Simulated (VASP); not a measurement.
# MnO (rock salt type) (Fm-3m) in VASP: a series of runs

The runs below take MnO (rock salt type) through single point, with PBE.

Program: VASP 6.6.1. These are calculated values, not measurements. Logs are shortened: lines on timing, memory, paths and dates and some standing lists are left out, and cuts for length are marked.

### 1 The cell of the first run

The structure is cubic, space group Fm-3m (No. 225). Conventional cell: a = 4.077 Å, b = 4.077 Å, c = 4.077 Å, α = 90.00°, β = 90.00°, γ = 90.00°. Mn (site symmetry m-3m) has 6 O at 2.04 Å within 2.7 Å. Within 2.7 Å of O (site symmetry m-3m) lie 6 Mn at 2.04 Å.

### 2 Single point, PBE

INCAR reads:

```
ALGO     = Normal         # electronic algorithm
EDIFF    = 1E-6           # SCF threshold, eV
ENCUT    = 520            # plane-wave cutoff, eV
GGA      = PE             # functional
ISIF     = 2              # what is computed and relaxed
ISMEAR   = -1             # smearing method
LASPH    = T              # aspherical terms in the spheres
LCHARG   = F              # write CHGCAR
LREAL    = F              # projectors in reciprocal space
LWAVE    = F              # write WAVECAR
NBANDS   = 16             # bands
NELM     = 100            # most SCF steps
PREC     = Accurate       # precision mode
SIGMA    = 0.06122561905347299 # smearing width, eV
```

KPOINTS reads:

```
k-points
0
Gamma
  23 23 23
```

POSCAR reads:

```
MnO
1.0
    0.0000000000      2.0386942538      2.0386942538
    2.0386942538      0.0000000000      2.0386942538
    2.0386942538      2.0386942538      0.0000000000
Mn O
1 1
Direct
    0.0000000000      0.0000000000      0.0000000000
    0.5000000000      0.5000000000      0.5000000000
```

Potentials or basis: VASP PAW PBE potentials, release 64 (Mn_pv, O).

The run is started by

```console
cat potpaw_PBE.64/Mn_pv/POTCAR potpaw_PBE.64/O/POTCAR > POTCAR
mpirun -np 1 vasp_std > vasp.out
```

OUTCAR:

```text
EDIFF = 1E-6
   ENCUT = 520
   GGA = PE
   ISIF = 2
   ISMEAR = -1
   LASPH = T
   LREAL = F
   NELM = 100
   PREC = Accurate

 ion  position               nearest neighbor table
   1  0.000  0.000  0.000-   2 2.04   2 2.04   2 2.04   2 2.04   2 2.04   2 2.04
   2  0.500  0.500  0.500-   1 2.04   1 2.04   1 2.04   1 2.04   1 2.04   1 2.04

  LATTYP: Found a face centered cubic cell.
 ALAT       =     4.0773885076

  Lattice vectors:

 A1 = (   0.0000000000,   2.0386942538,   2.0386942538)
 A2 = (   2.0386942538,   0.0000000000,   2.0386942538)
 A3 = (   2.0386942538,   2.0386942538,   0.0000000000)

Analysis of symmetry for initial positions (statically):
=====================================================================
 Subroutine PRICEL returns:
 Original cell was already a primitive cell.

 Routine SETGRP: Setting up the symmetry group for a
 face centered cubic supercell.

 Subroutine GETGRP returns: Found 48 space group operations
 (whereof 48 operations were pure point group operations)
 out of a pool of 48 trial point group operations.

The static configuration has the point symmetry O_h .

Analysis of symmetry for dynamics (positions and initial velocities):
=====================================================================
 Subroutine PRICEL returns:
 Original cell was already a primitive cell.

 Routine SETGRP: Setting up the symmetry group for a
 face centered cubic supercell.

 Subroutine GETGRP returns: Found 48 space group operations
 (whereof 48 operations were pure point group operations)
 out of a pool of 48 trial point group operations.

The dynamic configuration has the point symmetry O_h .

 Subroutine INISYM returns: Found 48 space group operations
 (whereof 48 operations are pure point group operations),
 and found     1 'primitive' translations

----------------------------------------------------------------------------------------

                                     Primitive cell

  volume of cell :      16.9467

  direct lattice vectors                    reciprocal lattice vectors
     0.000000000  2.038694254  2.038694254    -0.245255020  0.245255020  0.245255020
     2.038694254  0.000000000  2.038694254     0.245255020 -0.245255020  0.245255020
     2.038694254  2.038694254  0.000000000     0.245255020  0.245255020 -0.245255020

  length of vectors
     2.883149063  2.883149063  2.883149063     0.424794155  0.424794155  0.424794155

  position of ions in fractional coordinates (direct lattice)
     0.000000000  0.000000000  0.000000000
     0.500000000  0.500000000  0.500000000

  ion indices of the primitive-cell ions
   primitive index   ion index
                 1           1
                 2           2

----------------------------------------------------------------------------------------

 KPOINTS: k-points

Automatic generation of k-mesh.
 Grid dimensions read from file:
 generate k-points for:   23   23   23

 Generating k-lattice:

  Cartesian coordinates                     Fractional coordinates (reciprocal lattice)
    -0.010663262  0.010663262  0.010663262     0.043478261  0.000000000  0.000000000
     0.010663262 -0.010663262  0.010663262     0.000000000  0.043478261  0.000000000
     0.010663262  0.010663262 -0.010663262     0.000000000  0.000000000  0.043478261

  Length of vectors
     0.018469311  0.018469311  0.018469311

  Shift w.r.t. Gamma in fractional coordinates (k-lattice)
     0.000000000  0.000000000  0.000000000

 Subroutine IBZKPT returns following result:
 ===========================================

 Found    364 irreducible k-points:

 Following reciprocal coordinates:
            Coordinates               Weight
  0.000000  0.000000  0.000000      1.000000
  0.043478  0.000000  0.000000      8.000000
  0.086957  0.000000  0.000000      8.000000
  0.130435  0.000000  0.000000      8.000000
  0.173913  0.000000  0.000000      8.000000
  0.217391  0.000000  0.000000      8.000000
[... 16 lines left out ...]
  0.478261  0.043478  0.000000     24.000000
 -0.478261  0.043478  0.000000     24.000000
 [... further k-points ...]
   k-points           NKPTS =    364   k-points in BZ     NKDIM =    364   number of bands    NBANDS=     16
   number of dos      NEDOS =    301   number of ions     NIONS =      2
   total plane-waves  NPLWV =  13824
   dimension x,y,z NGX =    24 NGY =   24 NGZ =   24
   dimension x,y,z NGXF=    48 NGYF=   48 NGZF=   48
   ions per type =               1   1
   NGX,Y,Z   is equivalent  to a cutoff of  13.84, 13.84, 13.84 a.u.
   NGXF,Y,Z  is equivalent  to a cutoff of  27.68, 27.68, 27.68 a.u.
 SYSTEM =  unknown system
   PREC   = accura    normal or accurate (medium, high low for compatibility)
   ISTART =      0    job   : 0-new  1-cont  2-samecut
   ICHARG =      2    charge: 1-file 2-atom 10-const
   ISPIN  =      1    spin polarized calculation?
   LNONCOLLINEAR =      F non collinear calculations
   LSORBIT =      F    spin-orbit coupling
   LASPH  =      T    aspherical Exc in radial PAW
   ENCUT  =  520.0 eV  38.22 Ry    6.18 a.u.   5.36  5.36  5.36*2*pi/ulx,y,z
   NELM   =    100;   NELMIN=  2; NELMDL= -5     # of ELM steps
   EDIFF  = 0.1E-05   stopping-criterion for ELM
   LREAL  =      F    real-space projection
   EDIFFG = 0.1E-04   stopping-criterion for IOM
   NSW    =      0    number of steps for IOM
   IBRION =     -1    ionic relax: 0-MD 1-quasi-New 2-CG
   NFREE  =      0    steps in history (QN), initial steepest desc. (CG)
   ISIF   =      2    stress and relaxation
   ISYM   =      2    0-nonsym 1-usesym 2-fastsym
   POTIM  = 0.5000    time-step for ionic-motion
   TEBEG  =    0.0;   TEEND  =   0.0 temperature during run
   PSTRESS=    0.0 pullay stress
   NELECT =      19.0000    total number of electrons
   NUPDOWN=      -1.0000    fix difference up-down
   EMIN   =  10.00;   EMAX   =-10.00  energy-range for DOS
   EFERMI =   0.00;   METHOD = LEGACY
   ISMEAR =    -1;   SIGMA  =   0.06  broadening in eV -4-tet -1-fermi 0-gaus
   EFERMI_NEDOS =   21; number of points for ismear=-14 and -15
   IALGO  =     38    algorithm
   IMIX   =      4    mixing-type and parameters
     AMIX     =   0.40;   BMIX     =  1.00
     AMIX_MAG =   1.60;   BMIX_MAG =  1.00
  volume/ion in A,a.u.               =       8.47        57.18
  Fermi-wavevector in a.u.,A,eV,Ry     =   1.700711  3.213878 39.353749  2.892419
  Thomas-Fermi vector in A             =   2.780796
   LORBIT       =      0    0 simple, 1 ext, 2 COOP (PROOUT), +10 PAW based schemes
   GGA     = PE    functional components
   LHFCALC =     F    Hartree Fock is set to
   AEXX    =    0.0000 exact exchange contribution
   IVDW    =     0    specifies the selected vdW correction
   LEPSILON=     F    determine dielectric tensor
   LRPA    =     F    only Hartree local field effects (RPA)
 non-spin polarized calculation
  energy-cutoff  :      520.00
  volume of cell :       16.95
 maximum number of plane-waves:       471
 NGX is ok and might be reduce to    24
   NGX = 11   NGY = 11   NGZ = 11

 number of electron      18.9999995 magnetization

 Free energy of the ion-electron system (eV)
  ---------------------------------------------------
  ext. energy  EPLUGINS =         0.00000000
  ---------------------------------------------------
  free energy    TOTEN  =       -14.87010171 eV

  energy without entropy =      -14.80725295  energy(sigma->0) =      -14.83867733

 E-fermi :  10.6217     XC(G=0): -13.5373

 val. band max:       10.6212845237   @ k =  -0.4348   0.1739   0.0435
 cond. band min:      10.6223026599   @ k =  -0.4348   0.3043   0.0000
 fundamental gap:      0.0010181362
 Fermi energy:        10.6217311081

 k-point     1 :       0.0000    0.0000    0.0000
  band No.  band energies     occupation
      1     -37.6670      2.00000
      2     -37.6670      2.00000
      3     -37.6670      2.00000
      4     -11.8476      2.00000
      5       5.7363      2.00000
      6       5.7363      2.00000
[... 8 lines left out ...]
     15      30.3704      0.00000
     16      30.3704      0.00000

 k-point     2 :       0.0435    0.0000    0.0000
  band No.  band energies     occupation
      1     -37.6709      2.00000
      2     -37.6674      2.00000
      3     -37.6674      2.00000
      4     -11.8222      2.00000
      5       5.5820      2.00000
      6       5.6552      2.00000
[... 8 lines left out ...]
     15      30.3269      0.00000
     16      30.3269      0.00000

 k-point     3 :       0.0870    0.0000    0.0000
  band No.  band energies     occupation
      1     -37.6825      2.00000
      2     -37.6687      2.00000
      3     -37.6686      2.00000
      4     -11.7473      2.00000
      5       5.1689      2.00000
      6       5.4381      2.00000
[... 8 lines left out ...]
     15      30.1751      0.00000
     16      30.1751      0.00000

 k-point     4 :       0.1304    0.0000    0.0000
  band No.  band energies     occupation
      1     -37.7006      2.00000
      2     -37.6706      2.00000
      3     -37.6706      2.00000
      4     -11.6265      2.00000
      5       4.5940      2.00000
      6       5.1390      2.00000
[... 8 lines left out ...]
     15      29.8627      0.00000
     16      29.8627      0.00000

 k-point     5 :       0.1739    0.0000    0.0000
  band No.  band energies     occupation
      1     -37.7240      2.00000
      2     -37.6731      2.00000
      3     -37.6731      2.00000
      4     -11.4661      2.00000
      5       3.9401      2.00000
      6       4.8067      2.00000
[... 8 lines left out ...]
     15      29.3539      0.00000
     16      29.3539      0.00000

 k-point     6 :       0.2174    0.0000    0.0000
  band No.  band energies     occupation
      1     -37.7509      2.00000
      2     -37.6760      2.00000
      3     -37.6760      2.00000
      4     -11.2748      2.00000
      5       3.2650      2.00000
      6       4.4748      2.00000
[... 8 lines left out ...]
     15      28.6840      0.00000
     16      28.6840      0.00000
[... 267 lines left out ...]
 k-point    21 :       0.3913    0.0435    0.0000
  band No.  band energies     occupation
      1     -37.8452      2.00000
      2     -37.6890      2.00000
      3     -37.6868      2.00000
      4     -10.5179      2.00000
      5       1.2115      2.00000
      6       3.4861      2.00000
[... 8 lines left out ...]
     15      26.0443      0.00000
     16      26.1367      0.00000

 k-point    22 :       0.4348    0.0435    0.0000
  band No.  band energies     occupation
      1     -37.8616      2.00000
      2     -37.6902      2.00000
      3     -37.6893      2.00000
      4     -10.3733      2.00000
      5       0.8827      2.00000
      6       3.3613      2.00000
[... 8 lines left out ...]
     15      25.5948      0.00000
     16      25.7384      0.00000

 k-point    23 :       0.4783    0.0435    0.0000
  band No.  band energies     occupation
      1     -37.8714      2.00000
      2     -37.6911      2.00000
      3     -37.6905      2.00000
      4     -10.2841      2.00000
      5       0.6873      2.00000
      6       3.2963      2.00000
[... 8 lines left out ...]
     15      25.3197      0.00000
     16      25.5062      0.00000

 k-point    24 :      -0.4783    0.0435    0.0000
  band No.  band energies     occupation
      1     -37.8739      2.00000
      2     -37.6922      2.00000
      3     -37.6901      2.00000
      4     -10.2610      2.00000
      5       0.6373      2.00000
      6       3.2920      2.00000
[... 8 lines left out ...]
     15      25.2336      0.00000
     16      25.4626      0.00000

 [... further k-points ...]

------------------------ aborting loop because EDIFF is reached ----------------------------------------

  FORCE on cell =-STRESS in cart. coord.  units (eV):
  Direction    XX          YY          ZZ          XY          YZ          ZX
  --------------------------------------------------------------------------------------
  -------------------------------------------------------------------------------------
  Total        0.6522675      0.6522675      0.6522675      0.0000000     -0.0000000     -0.0000000
  in kB       61.6666051     61.6666051     61.6666051      0.0000000     -0.0000000     -0.0000000
  external PRESSURE =      61.6666051 kB  Pullay stress =       0.0000000 kB

 VOLUME and BASIS-vectors are now :
 -----------------------------------------------------------------------------
  energy-cutoff  :      520.00
  volume of cell :       16.95
      direct lattice vectors                 reciprocal lattice vectors
     0.000000000  2.038694254  2.038694254    -0.245255020  0.245255020  0.245255020
     2.038694254  0.000000000  2.038694254     0.245255020 -0.245255020  0.245255020
     2.038694254  2.038694254  0.000000000     0.245255020  0.245255020 -0.245255020

 POSITION                                       TOTAL-FORCE (eV/Angst)
 -----------------------------------------------------------------------------------
      0.00000      0.00000      0.00000        -0.000000     -0.000000      0.000000
      2.03869      2.03869      2.03869         0.000000      0.000000      0.000000
 -----------------------------------------------------------------------------------
    total drift:                                0.000000     -0.000000     -0.000000

  FREE ENERGIE OF THE ION-ELECTRON SYSTEM (eV)
  ---------------------------------------------------
  free  energy   TOTEN  =       -14.8701017094 eV

  energy  without entropy=      -14.8072529549  energy(sigma->0) =      -14.83867733
```

It took 2.1 min on 1 thread of Intel Xeon 8259CL, shared host; peak memory 0.22 GiB.

Results:

```yaml
Free_energy: -14.8701 eV
Pressure: 6.2 GPa
Band_gap_on_the_k_mesh: zero (an odd number of electrons rules out a gap without spin polarisation)
```

Levels at points of the mesh, in eV from the Fermi level:
```tsv
k point	band 6	band 7	band 8	band 9	band 10	band 11	band 12	band 13	band 14	band 15
(0.00, 0.00, 0.00)	-4.89	-4.89	-1.80	-1.80	-1.80	-0.98	-0.98	1.78	15.54	19.75
```

Caveat: the cell stands under pressure; an odd number of electrons without spin polarisation forces a metal; a magnetic or distorted state may lie lower; the run has no spin polarisation; semilocal functionals often make such compounds metallic where correlation or magnetic order opens a gap, which also shifts bond lengths.

### 3 Single point, PBE

INCAR reads:

```
SYSTEM = MnO
  ALGO = Normal
  EDIFF = 1E-6
  ENCUT = 520
  GGA = PE
  ISIF = 2
  ISMEAR = -1
  LASPH = .True.
  LCHARG = .False.
  LREAL = .False.
  LWAVE = .False.
  NBANDS = 16
  NELM = 80
  PREC = Accurate
  SIGMA = 0.06122561905347299
```

KPOINTS reads:

```
k-points
0
Gamma
  23 23 23
  0 0 0
```

POSCAR is that of step 2.

Potentials or basis: VASP PAW PBE potentials, release 64 (Mn_pv, O).

The run is started by

```console
cat potpaw_PBE.64/Mn_pv/POTCAR potpaw_PBE.64/O/POTCAR > POTCAR
mpirun -np 1 vasp_std > vasp.out
```

It took 2.4 min on 1 thread of Intel Xeon 8259CL, shared host; peak memory 0.22 GiB.

Results (log left out):

```yaml
Free_energy: -14.8701 eV
Pressure: 6.2 GPa
Band_gap_on_the_k_mesh: zero (an odd number of electrons rules out a gap without spin polarisation)
```

Levels at points of the mesh, in eV from the Fermi level:
```csv
k point,band 8,band 9,band 10,band 11,band 12,band 13
"(0.00, 0.00, 0.00)",-1.80,-1.80,-1.80,-0.98,-0.98,1.78
```

Caveat: the cell stands under pressure; an odd number of electrons without spin polarisation forces a metal; a magnetic or distorted state may lie lower; the run has no spin polarisation; semilocal functionals often make such compounds metallic where correlation or magnetic order opens a gap, which also shifts bond lengths. With open d or f shells a metallic result of PBE can be an artefact of self-interaction; +U or a hybrid may open a gap.

(Continued in part 2 of 2.)
